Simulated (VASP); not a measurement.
Here is a VASP 6.6.1 calculation.

File INCAR:

```
PREC = Accurate
ENCUT = 500
EDIFF = 1E-8
ISMEAR = 0
SIGMA = 0.01
LREAL = False
LASPH = True
NELM = 120
ALGO = Normal
ISIF = 2
LWAVE = False
LCHARG = False
IBRION = 8
NSW = 1
LEPSILON = True
GGA_COMPAT = False
```

Contents of KPOINTS:

```
regular mesh
0
Gamma
  8 8 8
```

The input POSCAR:

```
TePb
1.0
    0.0000000000      3.2270500000      3.2270500000
    3.2270500000      0.0000000000      3.2270500000
    3.2270500000      3.2270500000      0.0000000000
Te Pb
1 1
Direct
    0.5000000000      0.5000000000      0.5000000000
    0.0000000000      0.0000000000      0.0000000000
```

Potentials or basis: VASP PAW LDA potentials, release 64 (Te, Pb_d).

Run with:

```console
$ cat potpaw_LDA.64/Te/POTCAR potpaw_LDA.64/Pb_d/POTCAR > POTCAR
$ mpirun -np 1 vasp_std > vasp.out
```

(1) Predict the electronic dielectric tensor (diagonal).

(2) Predict the Born charges (mean of the diagonal).

(3) Estimate the highest phonon frequency at Γ, LO-TO splitting left out.

Results:

(1) 32.46.

(2) Te -5.87; Pb +5.87 e.

(3) 29 cm⁻¹.

Caveat: the cell stands under pressure or tension, which shifts response properties.

The LDA phonon run behind this took 21 min on one MPI rank of Intel Xeon 8481C. The host was shared with other jobs, which can slow a run.
